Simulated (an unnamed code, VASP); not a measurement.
# HfN: VASP beside the unnamed code

Contents of INCAR:

```
SYSTEM = HfN
PREC = Accurate ; ENCUT = 520
EDIFF = 1E-6 ; ISMEAR = 0
SIGMA = 0.15 ; LREAL = .False.
LASPH = .True. ; NELM = 80
ALGO = Normal ; ISIF = 2
LWAVE = .False. ; LCHARG = .True.
GGA = PE ; LELF = .True.
LVHAR = .True. ; NBANDS = 14
```

Contents of KPOINTS:

```
regular mesh
0
Gamma
  18 18 18
  0 0 0
```

File POSCAR:

```
HfN
1.0
    0.0000000000      2.4397200000      2.2590000000
    2.4397200000      0.0000000000      2.2590000000
    2.4397200000      2.4397200000      0.0000000000
Hf N
1 1
Direct
    0.0000000000      0.0000000000      0.0000000000
    0.5000000000      0.5000000000      0.5000000000
```

Input for the unnamed code:

```yaml
crystal:
  lattice:
    - [0.0, 2.43972, 2.259]
    - [2.43972, 0.0, 2.259]
    - [2.43972, 2.43972, 0.0]
  atoms:
    - { symbol: Hf, position: [0.0, 0.0, 0.0] }
    - { symbol: "N", position: [0.5, 0.5, 0.5] }
basis:
  ecutwfc: 420
kpoints:
  mp_grid: { grid: [18, 18, 18] }
hamiltonian:
  xc: pbe
scf:
  occupations: { method: gaussian, width: 0.15 }
output:
  forces: true
  stress: true
  eigenvalues: true
```

Change from the starting cell: strain +0.080 along x and y, +0.000 along z, atoms carried along.

Alike in both runs: task single point; functional PBE; k mesh 18 × 18 × 18; occupations gaussian, width 0.15 eV; no spin polarisation.

|  | VASP | unnamed code |
| --- | --- | --- |
| version | VASP 6.6.1 | unnamed code |
| potentials or method | VASP PAW PBE potentials, release 64 (Hf_pv, N) | scalar-relativistic, plane waves, PAW |
| plane-wave cutoff (eV) | 520 | 420 |
| valence electrons in the cell | 15 | 31 |

|  | VASP | unnamed code | unnamed code less VASP |
| --- | --- | --- | --- |
| gap on the k mesh at the Fermi level (eV) | none | none | - |
| pressure (GPa) | -25.6 | -23.8 | +1.82 |
| traceless stress, the component that is largest in VASP (GPa) | 12.83 | 13.15 | +0.329 |

A gap of «none» marks a metal or a gap that the smearing closes. VASP's potentials hold 15 valence electrons a cell and the unnamed code's 31, so a difference there can come from the potentials and not from the codes.

Spin-orbit coupling is off throughout.

How long it took:

|  | VASP | unnamed code |
| --- | --- | --- |
| wall time | not given | 13 s |
| run on | 1 core | 1 thread |
| processor | Intel Xeon Platinum 8488C (Sapphire Rapids) | Arm Neoverse V1 |
| launch command | `mpirun -np 1 vasp_std > vasp.out` | `dft run input.yaml --threads 1 --pin off --max-ram 2560MiB --backend cpu --events-out ev --progress --plain --runs-dir out` |

Each time is that of a single run on a host shared with other jobs, which can slow it. A run may also have computed things that aren't shown. The unnamed code was a development build. These times show the scale of the cost.
